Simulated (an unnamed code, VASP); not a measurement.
**SiGe in VASP and in the unnamed code**

The input INCAR:

```
ALGO     = Normal         # electronic algorithm
EDIFF    = 1E-6           # SCF threshold, eV
ENCUT    = 520            # plane-wave cutoff, eV
ISIF     = 2              # what is computed and relaxed
ISMEAR   = 0              # smearing method
LASPH    = T              # aspherical terms in the spheres
LCHARG   = F              # write CHGCAR
LREAL    = F              # projectors in reciprocal space
LWAVE    = F              # write WAVECAR
NBANDS   = 26             # bands
NELM     = 100            # most SCF steps
PREC     = Accurate       # precision mode
SIGMA    = 0.03           # smearing width, eV
```

KPOINTS

```
k-points
0
Gamma
  12 12 6
```

Contents of POSCAR:

```
SiGe
1.0
    3.9035908171      0.0000000000      0.0000000000
   -1.9517954085      3.3806088136      0.0000000000
    0.0000000000      0.0000000000      6.4510978499
Si Ge
2 2
Direct
    0.6666666667      0.3333333333      0.8745031008
    0.3333333333      0.6666666667      0.3745031008
    0.6666666667      0.3333333333      0.4770391519
    0.3333333333      0.6666666667     -0.0229608481
```

Input for the unnamed code:

```yaml
crystal:
  lattice:
    - [3.9035908171, 0.0, 0.0]
    - [-1.9517954085, 3.3806088136, 0.0]
    - [0.0, 0.0, 6.4510978499]
  atoms:
    - { symbol: Si, position: [0.6666666667, 0.3333333333, 0.8745031008] }
    - { symbol: Si, position: [0.3333333333, 0.6666666667, 0.3745031008] }
    - { symbol: Ge, position: [0.6666666667, 0.3333333333, 0.4770391519] }
    - { symbol: Ge, position: [0.3333333333, 0.6666666667, -0.0229608481] }
basis:
  ecutwfc: 420
kpoints:
  mp_grid: { grid: [12, 12, 6] }
hamiltonian:
  xc: lda
  pseudopotentials: { kind: paw, paw: { folder: soft_1 } }
scf:
  occupations: { method: gaussian, width: 0.03 }
output:
  forces: true
  stress: true
  eigenvalues: true
  write_density: true
  write_potential: true
  elf: true
  volumetric_format: npy
```

Alike in both runs: task single point; functional LDA; k mesh 12 × 12 × 6; occupations gaussian, width 0.03 eV; no spin polarisation.

```csv
,VASP,unnamed code
version,VASP 6.6.1,unnamed code
potentials or method,"VASP PAW LDA potentials, release 64 (Si, Ge_d), cutoff 520 eV","scalar-relativistic, plane waves, PAW"
valence electrons in the cell,36,36
```

```csv
,VASP,unnamed code,unnamed code less VASP
gap on the k mesh at the Fermi level (eV),none,none,-
pressure (GPa),-1.2,-1.3,-0.07
"traceless stress, the component that is largest in VASP (GPa)",-4.46,-4.42,+0.040
rms of the force components (eV/Å),0.784,0.782,-0.0014
```

LDA's correlation is that of Perdew and Zunger in VASP and of Perdew and Wang (1992) in the unnamed code. Atom by atom the forces differ by 0.001 eV/Å (rms over components). A gap of «none» marks a metal or a gap that the smearing closes.

Time and hardware:

- unnamed code: 31 s of wall time on 1 thread of an Arm Neoverse N1, started by `dft run input.yaml --threads 1 --pin off --max-ram 2048MiB --backend cpu --events-out ev --progress --plain --runs-dir out`.

Each run was timed once on a host shared with other jobs, which can slow it. A run may also have computed things that aren't shown. The unnamed code was a development build. These times show the scale of the cost.
